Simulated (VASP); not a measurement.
Write the native input for VASP 6.6.1 that does the following.

```
Task                   : single point
Functional             : PBE
Potentials or basis    : VASP PAW PBE potentials, release 64 (Ga_d)
Cutoff                 : 500 eV
k mesh                 : 13 × 13 × 13
Occupations            : fermi-dirac, width 0.03 eV
Spin                   : no spin polarisation
Dipole correction      : no
Further INCAR settings : ALGO = Normal; EDIFF = 1e-06; NBANDS = 12
```

The structure of Ga lies in POSCAR:

```
Ga
1.0
   -1.6879774911      1.6879774911      1.6879774911
    1.6879774911     -1.6879774911      1.6879774911
    1.6879774911      1.6879774911     -1.6879774911
Ga
1
Direct
    0.0000000000      0.0000000000      0.0000000000
```

This isn't the form of Ga at room conditions, which is orthorhombic.

These files were run (other wordings do the same):

INCAR

```
PREC = Accurate ; ENCUT = 500
EDIFF = 1E-6 ; ISMEAR = -1
SIGMA = 0.03 ; LREAL = F
LASPH = T ; NELM = 120
ALGO = Normal ; ISIF = 2
LWAVE = F ; LCHARG = F
GGA = PE ; NBANDS = 12
GGA_COMPAT = F
```

KPOINTS

```
Automatic mesh
0
Gamma
  13 13 13
```

Potentials or basis: VASP PAW PBE potentials, release 64 (Ga_d).

The run is started by

```sh
$ cat potpaw_PBE.64/Ga_d/POTCAR > POTCAR
$ mpirun -np 1 vasp_std > vasp.out
```

It gave:

The pressure is -0.2 GPa and the band gap on the k mesh is zero (an odd number of electrons rules out a gap without spin polarisation).

It took 7.4 s on 1 thread of Intel(R) Xeon(R) Platinum 8375C CPU @ 2.90GHz (Ice Lake), on a shared host, peak memory 0.15 GiB.
